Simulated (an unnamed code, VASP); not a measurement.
Two plane-wave programs on Ti2P3

```
CELL_PARAMETERS angstrom
1.65893 0.95778 8.12105
-1.65893 0.95778 8.12105
0.00000 -1.91557 8.12105
ATOMIC_POSITIONS crystal
Ti 0.39359 0.39359 0.39359
Ti 0.60641 0.60641 0.60641
P 0.00000 0.00000 0.00000
P 0.20253 0.20253 0.20253
P 0.79747 0.79747 0.79747
```

Alike in both runs: functional PBE; k mesh 6 × 6 × 6; occupations gaussian, width 0.1 eV; no spin polarisation.

The unnamed code relaxed the structure, and its values are those at the end. VASP's run is a single point on that final structure, the one shown.

```csv
,VASP,unnamed code
version,VASP 6.6.1,unnamed code
potentials or method,"VASP PAW PBE potentials, release 64 (Ti_sv, P)","scalar-relativistic, plane waves, PAW"
plane-wave cutoff (eV),520,420
valence electrons in the cell,39,39
```

|  | VASP | unnamed code | unnamed code less VASP |
| --- | --- | --- | --- |
| gap on the k mesh at the Fermi level (eV) | none | none | - |
| pressure (GPa) | 0.0 | 0.1 | +0.03 |
| rms of the force components (eV/Å) | 0.007 | 0.003 | -0.0036 |

A gap of «none» marks a metal or a gap that the smearing closes.

The k mesh is coarse, so the values compare programs but aren't converged.

Time and hardware:

- unnamed code: 28 s of wall time on 1 thread of an Arm Neoverse V2, started by `dft run input.yaml --threads 1 --pin off --max-ram 2560MiB --backend cpu --events-out ev --progress --plain --runs-dir out`.

Each run was timed once on a host shared with other jobs, which can slow it. The unnamed code's time covers its whole relaxation, of 7 steps. The unnamed code was a development build.
